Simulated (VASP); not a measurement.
# CuH3 (Pm-3m) in VASP: single point with PBE

Aim: the single point of CuH3 with PBE.

Program: VASP 6.6.1. These are calculated values, not measurements. Logs are shortened: lines on timing, memory, paths and dates and some standing lists are left out, and cuts for length are marked.

## 1. The cell of the first run

The structure is cubic, space group Pm-3m (No. 221). The conventional cell has a = 3.208 Å, b = 3.208 Å, c = 3.208 Å, α = 90.00°, β = 90.00°, γ = 90.00°. Within 3.0 Å of Cu (site symmetry m-3m) lie 12 H at 2.27 Å. H (site symmetry 4/mmm) has 4 Cu at 2.27 Å and 8 H at 2.27 Å within 3.0 Å.

The cell was generated, and may not be a known phase.

## 2. Single point, PBE

The input, INCAR:

```
SYSTEM = CuH3
  PREC = Accurate
  ENCUT = 600
  EDIFF = 1E-6
  ISMEAR = 0
  SIGMA = 0.1
  LREAL = .False.
  LASPH = .True.
  NELM = 120
  ALGO = Normal
  ISIF = 2
  LWAVE = .False.
  LCHARG = .True.
  GGA = PE
  LELF = .True.
  LVHAR = .True.
  NBANDS = 15
  GGA_COMPAT = .False.
```

The input, KPOINTS:

```
Automatic mesh
0
Gamma
  6 6 6
  0 0 0
```

The input, POSCAR:

```
CuH3
1.0
    3.2082215100      0.0000000000      0.0000000000
    0.0000000000      3.2082215100      0.0000000000
    0.0000000000      0.0000000000      3.2082215100
Cu H
1 3
Direct
    0.0000000000      0.0000000000      0.0000000000
    0.0000000000      0.5000000000      0.5000000000
    0.5000000000      0.5000000000      0.0000000000
    0.5000000000      0.0000000000      0.5000000000
```

Potentials or basis: VASP PAW PBE potentials, release 64 (Cu, H).

Launch:

```bash
> cat potpaw_PBE.64/Cu/POTCAR potpaw_PBE.64/H/POTCAR > POTCAR
> mpirun -np 1 vasp_std > vasp.out
```

OUTCAR:

```text
SYSTEM = CuH3
   PREC = Accurate
   ENCUT = 600
   EDIFF = 1E-6
   ISMEAR = 0
   LREAL = .False.
   LASPH = .True.
   NELM = 120
   ISIF = 2
   GGA = PE

 ion  position               nearest neighbor table
   1  0.000  0.000  0.000-
   2  0.000  0.500  0.500-
   3  0.500  0.500  0.000-
   4  0.500  0.000  0.500-

  LATTYP: Found a simple cubic cell.
 ALAT       =     3.2082215100

  Lattice vectors:

 A1 = (   3.2082215100,   0.0000000000,   0.0000000000)
 A2 = (   0.0000000000,   3.2082215100,   0.0000000000)
 A3 = (   0.0000000000,   0.0000000000,   3.2082215100)

Analysis of symmetry for initial positions (statically):
=====================================================================
 Subroutine PRICEL returns:
 Original cell was already a primitive cell.

 Routine SETGRP: Setting up the symmetry group for a
 simple cubic supercell.

 Subroutine GETGRP returns: Found 48 space group operations
 (whereof 48 operations were pure point group operations)
 out of a pool of 48 trial point group operations.

The static configuration has the point symmetry O_h .

Analysis of symmetry for dynamics (positions and initial velocities):
=====================================================================
 Subroutine PRICEL returns:
 Original cell was already a primitive cell.

 Routine SETGRP: Setting up the symmetry group for a
 simple cubic supercell.

 Subroutine GETGRP returns: Found 48 space group operations
 (whereof 48 operations were pure point group operations)
 out of a pool of 48 trial point group operations.

The dynamic configuration has the point symmetry O_h .

 Subroutine INISYM returns: Found 48 space group operations
 (whereof 48 operations are pure point group operations),
 and found     1 'primitive' translations

----------------------------------------------------------------------------------------

                                     Primitive cell

  volume of cell :      33.0212

  direct lattice vectors                    reciprocal lattice vectors
     3.208221510  0.000000000  0.000000000     0.311699176  0.000000000  0.000000000
     0.000000000  3.208221510  0.000000000     0.000000000  0.311699176  0.000000000
     0.000000000  0.000000000  3.208221510     0.000000000  0.000000000  0.311699176

  length of vectors
     3.208221510  3.208221510  3.208221510     0.311699176  0.311699176  0.311699176

  position of ions in fractional coordinates (direct lattice)
[... 90 lines left out ...]
   NUPDOWN=      -1.0000    fix difference up-down
   EMIN   =  10.00;   EMAX   =-10.00  energy-range for DOS
   EFERMI =   0.00;   METHOD = LEGACY
   ISMEAR =     0;   SIGMA  =   0.10  broadening in eV -4-tet -1-fermi 0-gaus
   EFERMI_NEDOS =   21; number of points for ismear=-14 and -15
   IALGO  =     38    algorithm
   IMIX   =      4    mixing-type and parameters
     AMIX     =   0.40;   BMIX     =  1.00
     AMIX_MAG =   1.60;   BMIX_MAG =  1.00
  volume/ion in A,a.u.               =       8.26        55.71
  Fermi-wavevector in a.u.,A,eV,Ry     =   1.229853  2.324085 20.579330  1.512538
  Thomas-Fermi vector in A             =   2.364724
   LORBIT       =      0    0 simple, 1 ext, 2 COOP (PROOUT), +10 PAW based schemes
   GGA     = PE    functional components
   LHFCALC =     F    Hartree Fock is set to
   AEXX    =    0.0000 exact exchange contribution
   IVDW    =     0    specifies the selected vdW correction
   LEPSILON=     F    determine dielectric tensor
   LRPA    =     F    only Hartree local field effects (RPA)
 non-spin polarized calculation
 Gauss-broadening in eV      SIGMA  =   0.10
  energy-cutoff  :      600.00
  volume of cell :       33.02
 maximum number of plane-waves:      1141
 NGX is ok and might be reduce to    28

 number of electron      14.0000008 magnetization

 Free energy of the ion-electron system (eV)
  ---------------------------------------------------
  ext. energy  EPLUGINS =         0.00000000
  ---------------------------------------------------
  free energy    TOTEN  =        -9.96650472 eV

  energy without entropy =       -9.95706399  energy(sigma->0) =       -9.96178436

 E-fermi :   2.0470     XC(G=0):  -9.8750

 val. band max:        1.7606134737   @ k =   0.5000   0.5000   0.1667
 cond. band min:       2.0553888445   @ k =   0.5000   0.5000   0.3333
 fundamental gap:      0.2947753708
 Fermi energy:         2.0470257060

 k-point     1 :       0.0000    0.0000    0.0000
  band No.  band energies     occupation
      1      -7.3971      2.00000
      2      -1.6517      2.00000
      3      -1.6517      2.00000
      4      -0.6542      2.00000
      5      -0.6542      2.00000
      6      -0.6542      2.00000
      7       3.9245      0.00000
      8       3.9245      0.00000
      9       9.0496      0.00000
     10       9.0496      0.00000
     11       9.0496      0.00000
     12       9.7467      0.00000
     13      20.1918      0.00000
     14      20.1918      0.00000
[... 329 lines left out ...]
      2      -2.2671      2.00000
      3      -2.2671      2.00000
      4      -0.4689      2.00000
      5      -0.4689      2.00000
      6       2.2693      0.00167
      7       2.2693      0.00167
      8       2.2693      0.00167
      9       5.1672      0.00000
     10       5.1672      0.00000
     11       5.1672      0.00000
     12       6.6282      0.00000
     13       7.8614      0.00000
     14      27.2363      0.00000
     15      27.2363      0.00000

------------------------ aborting loop because EDIFF is reached ----------------------------------------

  FORCE on cell =-STRESS in cart. coord.  units (eV):
  Direction    XX          YY          ZZ          XY          YZ          ZX
  --------------------------------------------------------------------------------------
  -------------------------------------------------------------------------------------
  Total       -4.7583378     -4.7583378     -4.7583378      0.0000000     -0.0000000      0.0000000
  in kB     -230.8728211   -230.8728211   -230.8728211      0.0000000     -0.0000000      0.0000000
  external PRESSURE =    -230.8728211 kB  Pullay stress =       0.0000000 kB

 VOLUME and BASIS-vectors are now :
 -----------------------------------------------------------------------------
  energy-cutoff  :      600.00
  volume of cell :       33.02
      direct lattice vectors                 reciprocal lattice vectors
     3.208221510  0.000000000  0.000000000     0.311699176  0.000000000  0.000000000
     0.000000000  3.208221510  0.000000000     0.000000000  0.311699176  0.000000000
     0.000000000  0.000000000  3.208221510     0.000000000  0.000000000  0.311699176

 POSITION                                       TOTAL-FORCE (eV/Angst)
 -----------------------------------------------------------------------------------
      0.00000      0.00000      0.00000         0.000000      0.000000      0.000000
      0.00000      1.60411      1.60411         0.000000      0.000000      0.000000
      1.60411      1.60411      0.00000         0.000000      0.000000      0.000000
      1.60411      0.00000      1.60411         0.000000      0.000000      0.000000
 -----------------------------------------------------------------------------------
    total drift:                               -0.000000     -0.000000     -0.000000

  FREE ENERGIE OF THE ION-ELECTRON SYSTEM (eV)
  ---------------------------------------------------
  free  energy   TOTEN  =        -9.9665047226 eV

  energy  without entropy=       -9.9570639919  energy(sigma->0) =       -9.96178436
```

OSZICAR:

```text
N       E                     dE             d eps       ncg     rms          rms(c)
DAV:   1     0.560178026381E+02    0.56018E+02   -0.69605E+03   608   0.130E+03
DAV:   2    -0.909662320385E+01   -0.65114E+02   -0.59079E+02   621   0.207E+02
DAV:   3    -0.118979875827E+02   -0.28014E+01   -0.27253E+01   803   0.474E+01
DAV:   4    -0.119247193433E+02   -0.26732E-01   -0.26726E-01   628   0.418E+00
DAV:   5    -0.119250250508E+02   -0.30571E-03   -0.30570E-03   811   0.504E-01    0.121E+01
DAV:   6    -0.139361468710E+02   -0.20111E+01   -0.82584E+01   747   0.145E+02    0.119E+01
DAV:   7    -0.101379984206E+02    0.37981E+01   -0.10233E+01   726   0.692E+01    0.331E+00
DAV:   8    -0.997990326725E+01    0.15810E+00   -0.20772E+00   805   0.267E+01    0.105E+00
DAV:   9    -0.100028425582E+02   -0.22939E-01   -0.71777E-01   754   0.147E+01    0.142E+00
DAV:  10    -0.996602350864E+01    0.36819E-01   -0.23806E-01   754   0.931E+00    0.422E-02
DAV:  11    -0.996660762642E+01   -0.58412E-03   -0.60745E-03   815   0.973E-01    0.862E-02
DAV:  12    -0.996662044745E+01   -0.12821E-04   -0.29287E-03   726   0.933E-01    0.793E-02
DAV:  13    -0.996650486264E+01    0.11558E-03   -0.57613E-04   769   0.410E-01    0.109E-02
DAV:  14    -0.996650512280E+01   -0.26016E-06   -0.18620E-05   828   0.362E-02    0.497E-03
DAV:  15    -0.996650472256E+01    0.40024E-06   -0.21505E-06   377   0.253E-02
   1 F= -.99665047E+01 E0= -.99617844E+01  d E =-.944073E-02
```

stdout:

```text
POSCAR found type information on POSCAR CuH
 POSCAR found :  2 types and       4 ions
 scaLAPACK will be used
 LDA part: xc-table for (Slater+PW92), standard interpolation
 POSCAR, INCAR and KPOINTS ok, starting setup
 FFT: planning ... GRIDC
 FFT: planning ... GRID_SOFT
 FFT: planning ... GRID
 WAVECAR not read
 entering main loop
```

Wall time 13 s (1 thread of Intel Xeon (Emerald Rapids), shared host); peak memory 0.16 GiB.

What came out:

| Quantity | Value |
| --- | --- |
| Free energy | -9.9665 eV |
| Pressure | -23.1 GPa |
| Band gap on the k mesh | zero (bands 7 and 8 overlap by 2.27 eV) |

Levels at points of the mesh, in eV from the Fermi level:
```
           k point  band 5  band 6  band 7  band 8  band 9  band 10
(0.00, 0.00, 0.00)   -2.70   -2.70    1.88    1.88    7.00     7.00
(0.50, 0.00, 0.00)   -2.93   -2.68   -2.23    1.64    6.60    10.14
(0.50, 0.50, 0.00)   -2.89   -2.89   -2.53   -0.39    0.66     9.60
(0.50, 0.50, 0.50)   -2.52    0.22    0.22    0.22    3.12     3.12
```

Caveat: the cell stands under tension.

The gap in the log of VASP goes by the Fermi energy; the results here count the filled bands.